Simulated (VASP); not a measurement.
# LaVSe2O: single point with PBE

LaVSe2O:

```
CELL_PARAMETERS angstrom
0.00000 3.93421 0.00000
5.92906 -1.96711 0.00000
0.02858 0.00000 -8.54157
ATOMIC_POSITIONS crystal
La 0.23032 0.46064 0.80207
La 0.76968 0.53936 0.19793
Se 0.95307 0.90614 0.80056
Se 0.04693 0.09386 0.19944
Se 0.64068 0.28136 0.53517
Se 0.35932 0.71864 0.46483
V 0.50000 0.00000 0.00000
V 0.00000 0.00000 0.50000
O 0.66290 0.32580 0.94180
O 0.33710 0.67420 0.05820
```

```yaml
Program: VASP 6.6.1
Task: single point
Functional: PBE
Potentials_or_basis: VASP PAW PBE potentials, release 64 (La, Se, V_sv, O)
Cutoff: 520 eV
k_mesh: 5 × 5 × 2
Occupations: fermi-dirac, width 0.1 eV
Spin: no spin polarisation
Dipole_correction: no
Further_INCAR_settings: ALGO = Normal; EDIFF = 1e-06; NBANDS = 53
```

```json
{"Pressure": "-4.2 GPa", "Largest force": "0.383 eV/Å", "Band gap on the k mesh": "zero (band 42 reaches 7.11 eV, above the bottom of band 43 at 6.74 eV)"}
```

Forces in eV/Å, atoms in the order of the input:
```
La  -0.076  0.000 -0.054
La   0.076  0.000  0.054
Se   0.193  0.000  0.102
Se  -0.193  0.000 -0.102
Se  -0.304  0.000  0.042
Se   0.304  0.000 -0.042
V    0.000  0.000  0.000
V    0.000  0.000  0.000
O   -0.381  0.000 -0.044
O    0.381  0.000  0.044
```

Stress tensor (GPa, compression positive):
```
-4.82  0.00  0.06
 0.00 -4.26  0.00
 0.06  0.00 -3.62
```

Levels at points of the mesh, in eV from the Fermi level:
| k point | band 38 | band 39 | band 40 | band 41 | band 42 | band 43 | band 44 | band 45 |
| --- | --- | --- | --- | --- | --- | --- | --- | --- |
| (0.00, 0.00, 0.00) | -1.21 | -1.10 | -0.65 | -0.34 | -0.24 | -0.19 | 0.05 | 0.21 |
| (0.00, 0.00, 0.50) | -1.88 | -1.61 | -0.60 | -0.25 | -0.21 | 0.05 | 0.17 | 0.33 |

Run time: 4 min on 1 thread of Intel(R) Xeon(R) 6975P-C (Granite Rapids) (shared host), peak memory 0.41 GiB.

Caveat: the k points lie up to 0.37 Å⁻¹ apart; spin-orbit coupling is left out, which moves the levels of the heavy elements; the run has no spin polarisation; semilocal functionals often make such compounds metallic where correlation or magnetic order opens a gap, which also shifts bond lengths. With open d or f shells a metallic result of PBE can be an artefact of self-interaction; +U or a hybrid may open a gap.
